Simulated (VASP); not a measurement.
# Al6NiPd5 (P4/mmm) in VASP: single point with PBE

Aim: the single point of Al6NiPd5 with PBE.

Program: VASP 6.6.1. These are calculated values, not measurements. Logs are shortened: lines on timing, memory, paths and dates and some standing lists are left out, and cuts for length are marked.

## Step 1: The cell of the first run

The structure is tetragonal, space group P4/mmm (No. 123). Conventional cell: a = 4.297 Å, b = 4.297 Å, c = 9.215 Å, α = 90.00°, β = 90.00°, γ = 90.00°. Al (site symmetry 2mm) has 2 Ni at 2.60 Å and 6 Pd at 2.60 to 2.68 Å and 6 Al at 2.93 to 3.14 Å within 3.4 Å. Al (site symmetry mmm) has 8 Pd at 2.65 to 2.67 Å and 6 Al at 3.04 to 3.14 Å within 3.5 Å. Within 3.4 Å of Ni (site symmetry 4/mmm) lie 8 Al at 2.60 Å and 6 Pd at 3.02 to 3.04 Å. Pd (site symmetry 4/mmm) has 8 Al at 2.60 Å and 4 Ni at 3.04 Å and 2 Pd at 3.06 Å within 3.4 Å. Within 3.5 Å of Pd (site symmetry 4mm) lie 8 Al at 2.65 to 2.68 Å and 6 Pd at 3.04 to 3.09 Å. Within 3.5 Å of Pd (site symmetry 4mm) lie 8 Al at 2.65 to 2.67 Å and 1 Ni at 3.02 Å and 5 Pd at 3.04 to 3.18 Å.

## Step 2: Single point, PBE

The input, INCAR:

```
SYSTEM = Al6NiPd5
PREC = Accurate
ENCUT = 520
EDIFF = 1E-6
ISMEAR = 0
SIGMA = 0.1
LREAL = .FALSE.
LASPH = .TRUE.
NELM = 80
ALGO = Fast
ISIF = 2
LWAVE = .FALSE.
LCHARG = .FALSE.
GGA = PE
NBANDS = 51
```

The input, KPOINTS:

```
Automatic mesh
0
G
  10 10 4
  0 0 0
```

The input, POSCAR:

```
Al6NiPd5
1.0
    4.2973146449      0.0000000000      0.0000000000
    0.0000000000      4.2973146449      0.0000000000
    0.0000000000      0.0000000000      9.2150197406
Al Ni Pd
6 1 5
Direct
    0.0000000000      0.5000000000      0.8407735887
    0.0000000000      0.5000000000      0.1592264113
    0.0000000000      0.5000000000      0.5000000000
    0.5000000000      0.0000000000      0.8407735887
    0.5000000000      0.0000000000      0.1592264113
    0.5000000000      0.0000000000      0.5000000000
    0.5000000000      0.5000000000      0.0000000000
    0.0000000000      0.0000000000      0.0000000000
    0.0000000000      0.0000000000      0.3323599587
    0.0000000000      0.0000000000      0.6676400413
    0.5000000000      0.5000000000      0.3276779406
    0.5000000000      0.5000000000      0.6723220594
```

Potentials or basis: VASP PAW PBE potentials, release 64 (Al, Ni, Pd).

Launch:

```
$ cat potpaw_PBE.64/Al/POTCAR potpaw_PBE.64/Ni/POTCAR potpaw_PBE.64/Pd/POTCAR > POTCAR
$ mpirun -np 1 vasp_std > vasp.out
```

OUTCAR:

```text
SYSTEM = Al6NiPd5
   PREC = Accurate
   ENCUT = 520
   EDIFF = 1E-6
   ISMEAR = 0
   LREAL = .FALSE.
   LASPH = .TRUE.
   NELM = 80
   ISIF = 2
   GGA = PE

 ion  position               nearest neighbor table
   1  0.000  0.500  0.841-   7 2.60   8 2.60   8 2.60   7 2.60  12 2.65  12 2.65  10 2.68  10 2.68
                             2 2.93   4 3.04   4 3.04   4 3.04   4 3.04   3 3.14
   2  0.000  0.500  0.159-   7 2.60   8 2.60   8 2.60   7 2.60  11 2.65  11 2.65   9 2.68   9 2.68
                             1 2.93   5 3.04   5 3.04   5 3.04   5 3.04   3 3.14
   3  0.000  0.500  0.500-   9 2.65  10 2.65   9 2.65  10 2.65  11 2.67  12 2.67  11 2.67  12 2.67
                             6 3.04   6 3.04   6 3.04   6 3.04   1 3.14   2 3.14
   4  0.500  0.000  0.841-   7 2.60   8 2.60   7 2.60   8 2.60  12 2.65  12 2.65  10 2.68  10 2.68
                             5 2.93   1 3.04   1 3.04   1 3.04   1 3.04   6 3.14
   5  0.500  0.000  0.159-   7 2.60   8 2.60   7 2.60   8 2.60  11 2.65  11 2.65   9 2.68   9 2.68
                             4 2.93   2 3.04   2 3.04   2 3.04   2 3.04   6 3.14
   6  0.500  0.000  0.500-   9 2.65  10 2.65   9 2.65  10 2.65  11 2.67  12 2.67  11 2.67  12 2.67
                             3 3.04   3 3.04   3 3.04   3 3.04   5 3.14   4 3.14
   7  0.500  0.500  0.000-   1 2.60   2 2.60   4 2.60   5 2.60   4 2.60   5 2.60   1 2.60   2 2.60
                            11 3.02  12 3.02   8 3.04   8 3.04   8 3.04   8 3.04
   8  0.000  0.000  0.000-   1 2.60   2 2.60   4 2.60   5 2.60   1 2.60   2 2.60   4 2.60   5 2.60
                             7 3.04   7 3.04   7 3.04   7 3.04  10 3.06   9 3.06
   9  0.000  0.000  0.332-   3 2.65   6 2.65   3 2.65   6 2.65   2 2.68   5 2.68   5 2.68   2 2.68
                            11 3.04  11 3.04  11 3.04  11 3.04   8 3.06  10 3.09
  10  0.000  0.000  0.668-   3 2.65   6 2.65   3 2.65   6 2.65   1 2.68   4 2.68   4 2.68   1 2.68
                            12 3.04  12 3.04  12 3.04  12 3.04   8 3.06   9 3.09
  11  0.500  0.500  0.328-   2 2.65   5 2.65   5 2.65   2 2.65   3 2.67   6 2.67   6 2.67   3 2.67
                             7 3.02   9 3.04   9 3.04   9 3.04   9 3.04  12 3.18
  12  0.500  0.500  0.672-   1 2.65   4 2.65   4 2.65   1 2.65   3 2.67   6 2.67   6 2.67   3 2.67
                             7 3.02  10 3.04  10 3.04  10 3.04  10 3.04  11 3.18

  LATTYP: Found a simple tetragonal cell.
 ALAT       =     4.2973146449
 C/A-ratio  =     2.1443670064

  Lattice vectors:

 A1 = (   4.2973146449,   0.0000000000,   0.0000000000)
 A2 = (   0.0000000000,   4.2973146449,   0.0000000000)
 A3 = (   0.0000000000,   0.0000000000,   9.2150197406)

Analysis of symmetry for initial positions (statically):
=====================================================================
 Subroutine PRICEL returns:
 Original cell was already a primitive cell.

 Routine SETGRP: Setting up the symmetry group for a
 simple tetragonal supercell.

 Subroutine GETGRP returns: Found 16 space group operations
 (whereof 16 operations were pure point group operations)
 out of a pool of 16 trial point group operations.

The static configuration has the point symmetry D_4h.

Analysis of symmetry for dynamics (positions and initial velocities):
=====================================================================
 Subroutine PRICEL returns:
 Original cell was already a primitive cell.

 Routine SETGRP: Setting up the symmetry group for a
 simple tetragonal supercell.

 Subroutine GETGRP returns: Found 16 space group operations
 (whereof 16 operations were pure point group operations)
 out of a pool of 16 trial point group operations.

The dynamic configuration has the point symmetry D_4h.

 Subroutine INISYM returns: Found 16 space group operations
 (whereof 16 operations are pure point group operations),
 and found     1 'primitive' translations

----------------------------------------------------------------------------------------

                                     Primitive cell

  volume of cell :     170.1730

  direct lattice vectors                    reciprocal lattice vectors
     4.297314645  0.000000000  0.000000000     0.232703463  0.000000000  0.000000000
     0.000000000  4.297314645  0.000000000     0.000000000  0.232703463  0.000000000
     0.000000000  0.000000000  9.215019741     0.000000000  0.000000000  0.108518487

  length of vectors
     4.297314645  4.297314645  9.215019741     0.232703463  0.232703463  0.108518487

  position of ions in fractional coordinates (direct lattice)
     0.000000000  0.500000000  0.840773589
     0.000000000  0.500000000  0.159226411
     0.000000000  0.500000000  0.500000000
     0.500000000  0.000000000  0.840773589
[... 44 lines left out ...]

 Subroutine IBZKPT returns following result:
 ===========================================

 Found     63 irreducible k-points:

 Following reciprocal coordinates:
            Coordinates               Weight
  0.000000  0.000000  0.000000      1.000000
  0.100000  0.000000  0.000000      4.000000
  0.200000  0.000000  0.000000      4.000000
  0.300000  0.000000  0.000000      4.000000
  0.400000  0.000000  0.000000      4.000000
  0.500000  0.000000  0.000000      2.000000
[... 16 lines left out ...]
  0.100000  0.000000  0.250000      8.000000
  0.200000  0.000000  0.250000      8.000000
 [... further k-points ...]
   k-points           NKPTS =     63   k-points in BZ     NKDIM =     63   number of bands    NBANDS=     51
   number of dos      NEDOS =    301   number of ions     NIONS =     12
   total plane-waves  NPLWV =  71680
   dimension x,y,z NGX =    32 NGY =   32 NGZ =   70
   dimension x,y,z NGXF=    64 NGYF=   64 NGZF=  140
   ions per type =               6   1   5
   NGX,Y,Z   is equivalent  to a cutoff of  12.38, 12.38, 12.63 a.u.
   NGXF,Y,Z  is equivalent  to a cutoff of  24.76, 24.76, 25.26 a.u.
 SYSTEM =  Al6NiPd5
   PREC   = accura    normal or accurate (medium, high low for compatibility)
   ISTART =      0    job   : 0-new  1-cont  2-samecut
   ICHARG =      2    charge: 1-file 2-atom 10-const
   ISPIN  =      1    spin polarized calculation?
   LNONCOLLINEAR =      F non collinear calculations
   LSORBIT =      F    spin-orbit coupling
   LASPH  =      T    aspherical Exc in radial PAW
   ENCUT  =  520.0 eV  38.22 Ry    6.18 a.u.   7.99  7.99 17.13*2*pi/ulx,y,z
   NELM   =     80;   NELMIN=  2; NELMDL= -5     # of ELM steps
   EDIFF  = 0.1E-05   stopping-criterion for ELM
   LREAL  =      F    real-space projection
   EDIFFG = 0.1E-04   stopping-criterion for IOM
   NSW    =      0    number of steps for IOM
   IBRION =     -1    ionic relax: 0-MD 1-quasi-New 2-CG
   NFREE  =      0    steps in history (QN), initial steepest desc. (CG)
   ISIF   =      2    stress and relaxation
   ISYM   =      2    0-nonsym 1-usesym 2-fastsym
   POTIM  = 0.5000    time-step for ionic-motion
   TEBEG  =    0.0;   TEEND  =   0.0 temperature during run
   PSTRESS=    0.0 pullay stress
   NELECT =      78.0000    total number of electrons
   NUPDOWN=      -1.0000    fix difference up-down
   EMIN   =  10.00;   EMAX   =-10.00  energy-range for DOS
   EFERMI =   0.00;   METHOD = LEGACY
   ISMEAR =     0;   SIGMA  =   0.10  broadening in eV -4-tet -1-fermi 0-gaus
   EFERMI_NEDOS =   21; number of points for ismear=-14 and -15
   IALGO  =     68    algorithm
   IMIX   =      4    mixing-type and parameters
     AMIX     =   0.40;   BMIX     =  1.00
     AMIX_MAG =   1.60;   BMIX_MAG =  1.00
  volume/ion in A,a.u.               =      14.18        95.70
  Fermi-wavevector in a.u.,A,eV,Ry     =   1.262243  2.385293 21.677570  1.593256
  Thomas-Fermi vector in A             =   2.395661
   LORBIT       =      0    0 simple, 1 ext, 2 COOP (PROOUT), +10 PAW based schemes
   GGA     = PE    functional components
   LHFCALC =     F    Hartree Fock is set to
   AEXX    =    0.0000 exact exchange contribution
   IVDW    =     0    specifies the selected vdW correction
   LEPSILON=     F    determine dielectric tensor
   LRPA    =     F    only Hartree local field effects (RPA)
 non-spin polarized calculation
 RMM-DIIS sequential band-by-band and
 Gauss-broadening in eV      SIGMA  =   0.10
  energy-cutoff  :      520.00
  volume of cell :      170.17
 maximum number of plane-waves:      4632
 NGX is ok and might be reduce to    32
   NGX = 15   NGY = 15   NGZ = 35

 number of electron      77.9999959 magnetization

 Free energy of the ion-electron system (eV)
  ---------------------------------------------------
  ext. energy  EPLUGINS =         0.00000000
  ---------------------------------------------------
  free energy    TOTEN  =       -63.80717894 eV

  energy without entropy =      -63.78180234  energy(sigma->0) =      -63.79449064

 E-fermi :  10.1609     XC(G=0): -11.9480

 val. band max:       10.1567344361   @ k =   0.2000   0.2000   0.2500
 cond. band min:      10.1631916427   @ k =   0.3000   0.2000   0.0000
 fundamental gap:      0.0064572066
 Fermi energy:        10.1608551364

 k-point     1 :       0.0000    0.0000    0.0000
  band No.  band energies     occupation
      1      -0.3182      2.00000
      2       1.4274      2.00000
      3       1.5642      2.00000
      4       3.3877      2.00000
      5       4.0388      2.00000
      6       4.4167      2.00000
[... 1285 lines left out ...]
     50      14.4037      0.00000
     51      14.9859      0.00000

 [... further k-points ...]

------------------------ aborting loop because EDIFF is reached ----------------------------------------

  FORCE on cell =-STRESS in cart. coord.  units (eV):
  Direction    XX          YY          ZZ          XY          YZ          ZX
  --------------------------------------------------------------------------------------
  -------------------------------------------------------------------------------------
  Total       -0.0153138     -0.0153138      0.0190318      0.0000000      0.0000000     -0.0000000
  in kB       -0.1441793     -0.1441793      0.1791843      0.0000000      0.0000000     -0.0000000
  external PRESSURE =      -0.0363914 kB  Pullay stress =       0.0000000 kB

 VOLUME and BASIS-vectors are now :
 -----------------------------------------------------------------------------
  energy-cutoff  :      520.00
  volume of cell :      170.17
      direct lattice vectors                 reciprocal lattice vectors
     4.297314645  0.000000000  0.000000000     0.232703463  0.000000000  0.000000000
     0.000000000  4.297314645  0.000000000     0.000000000  0.232703463  0.000000000
     0.000000000  0.000000000  9.215019741     0.000000000  0.000000000  0.108518487

 POSITION                                       TOTAL-FORCE (eV/Angst)
 -----------------------------------------------------------------------------------
      0.00000      2.14866      7.74775         0.000000     -0.000000     -0.000854
      0.00000      2.14866      1.46727         0.000000      0.000000      0.000854
      0.00000      2.14866      4.60751         0.000000     -0.000000     -0.000000
      2.14866      0.00000      7.74775        -0.000000      0.000000     -0.000854
      2.14866      0.00000      1.46727         0.000000     -0.000000      0.000854
      2.14866      0.00000      4.60751         0.000000     -0.000000     -0.000000
      2.14866      2.14866      0.00000         0.000000     -0.000000     -0.000000
      0.00000      0.00000      0.00000         0.000000     -0.000000     -0.000000
      0.00000      0.00000      3.06270         0.000000     -0.000000      0.001296
      0.00000      0.00000      6.15232         0.000000     -0.000000     -0.001296
      2.14866      2.14866      3.01956         0.000000     -0.000000      0.003647
      2.14866      2.14866      6.19546         0.000000     -0.000000     -0.003647
 -----------------------------------------------------------------------------------
    total drift:                                0.000000     -0.000000     -0.000000

  FREE ENERGIE OF THE ION-ELECTRON SYSTEM (eV)
  ---------------------------------------------------
  free  energy   TOTEN  =       -63.8071789384 eV

  energy  without entropy=      -63.7818023366  energy(sigma->0) =      -63.79449064
```

Wall time 10 min (1 thread of Intel Xeon 8259CL, shared host); peak memory 0.53 GiB.

Results:

```
Free energy            : -63.8072 eV
Pressure               : 0.0 GPa
Largest force          : 0.004 eV/Å
Band gap on the k mesh : zero (bands 39 and 40 overlap by 2.59 eV)
```

Forces on the atoms (eV/Å):
```
Al   0.000  0.000 -0.001
Al   0.000  0.000  0.001
Al   0.000  0.000  0.000
Al   0.000  0.000 -0.001
Al   0.000  0.000  0.001
Al   0.000  0.000  0.000
Ni   0.000  0.000  0.000
Pd   0.000  0.000  0.000
Pd   0.000  0.000  0.001
Pd   0.000  0.000 -0.001
Pd   0.000  0.000  0.004
Pd   0.000  0.000 -0.004
```

Levels at points of the mesh, in eV from the Fermi level:
```tsv
k point	band 35	band 36	band 37	band 38	band 39	band 40	band 41	band 42
(0.00, 0.00, 0.00)	-1.18	-0.46	-0.33	0.70	0.70	0.95	0.95	1.67
(0.50, 0.00, 0.00)	-1.91	-1.87	1.03	1.05	1.14	1.15	1.20	1.23
(0.50, 0.50, 0.00)	-1.76	-1.76	-1.22	-1.12	-1.11	-1.00	-0.94	-0.77
(0.00, 0.00, 0.50)	-1.18	-0.95	-0.95	-0.95	1.43	1.74	1.89	2.16
(0.50, 0.00, 0.50)	-1.67	-1.32	-0.88	-0.72	1.57	1.73	1.87	1.99
(0.50, 0.50, 0.50)	-1.81	-1.81	-1.75	-1.49	-0.96	-0.96	-0.93	-0.76
```

Spin polarisation is off, so any magnetic state and its effect on volume and gap are missing.
